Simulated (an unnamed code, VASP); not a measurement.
**NaTi4Pd in VASP and in the unnamed code**

Contents of INCAR:

```
PREC = Accurate
ENCUT = 600
EDIFF = 1E-6
ISMEAR = 0
SIGMA = 0.1
LREAL = False
LASPH = True
NELM = 100
ALGO = Normal
ISIF = 3
LWAVE = False
LCHARG = False
GGA = PE
IBRION = 2
NSW = 90
EDIFFG = -0.04
```

KPOINTS

```
Automatic mesh
0
Gamma
  4 4 4
```

Contents of POSCAR:

```
NaTi4Pd
1.0
    0.0000000000      3.5099576700      3.5099576700
    3.5099576700      0.0000000000      3.5099576700
    3.5099576700      3.5099576700      0.0000000000
Na Ti Pd
1 4 1
Direct
    0.5000000000      0.5000000000      0.5000000000
    0.8761717800      0.3714846700      0.8761717800
    0.8761717800      0.8761717800      0.3714846700
    0.8761717800      0.8761717800      0.8761717800
    0.3714846700      0.8761717800      0.8761717800
    0.2500000000      0.2500000000      0.2500000000
```

Input for the unnamed code:

```yaml
crystal:
  lattice:
    - [0.0, 3.50995767, 3.50995767]
    - [3.50995767, 0.0, 3.50995767]
    - [3.50995767, 3.50995767, 0.0]
  atoms:
    - { symbol: Na, position: [0.5, 0.5, 0.5] }
    - { symbol: Ti, position: [0.87617178, 0.37148467, 0.87617178] }
    - { symbol: Ti, position: [0.87617178, 0.87617178, 0.37148467] }
    - { symbol: Ti, position: [0.87617178, 0.87617178, 0.87617178] }
    - { symbol: Ti, position: [0.37148467, 0.87617178, 0.87617178] }
    - { symbol: Pd, position: [0.25, 0.25, 0.25] }
basis:
  ecutwfc: 420
kpoints:
  mp_grid: { grid: [4, 4, 4] }
hamiltonian:
  xc: pbe
scf:
  occupations: { method: gaussian, width: 0.1 }
  lower_state_search: "off"
output:
  forces: true
  stress: true
  eigenvalues: true
relax:
  adjacent_minimum: "off"
  f_tol: 0.04
  max_steps: 70
  cell: { stress_tol: 0.4 }
```

Change from the starting cell: species swapped into the DyCdNi4 type (F-43m, No. 216).

Alike in both runs: task relaxation of cell and atoms; functional PBE; k mesh 4 × 4 × 4; occupations gaussian, width 0.1 eV; no spin polarisation.

|  | VASP | unnamed code |
| --- | --- | --- |
| version | VASP 6.6.1 | unnamed code |
| potentials or method | VASP PAW PBE potentials, release 64 (Na_pv, Ti_sv, Pd) | scalar-relativistic, plane waves, PAW |
| plane-wave cutoff (eV) | 600 | 420 |
| valence electrons in the cell | 65 | 75 |

|  | VASP | unnamed code | unnamed code less VASP |
| --- | --- | --- | --- |
| gap on the k mesh at the Fermi level, each at its own relaxed structure (eV) | none | none | - |
| relaxed volume (Å³/atom) | 18.00 | 18.06 | +0.060 |
| relaxed length of the cell vector where the two differ most in proportion (Å) | 5.345 | 5.351 | +0.0059 |

A gap of «none» marks a metal or a gap that the smearing closes. VASP's potentials hold 65 valence electrons a cell and the unnamed code's 75, so a difference there can come from the potentials and not from the codes.

The k mesh is coarse, so the values compare programs but aren't converged. Noted on VASP's run: the volume moved by over 15 %.

Run times:

- unnamed code: 50 s of wall time on 1 thread of an Arm Neoverse N1, started by `dft run input.yaml --threads 1 --pin off --max-ram 2048MiB --backend cpu --events-out ev --progress --plain --runs-dir out`.

Each run was timed once on a host shared with other jobs, which can slow it. The unnamed code's time covers its whole relaxation, of 7 steps. The unnamed code was a development build.
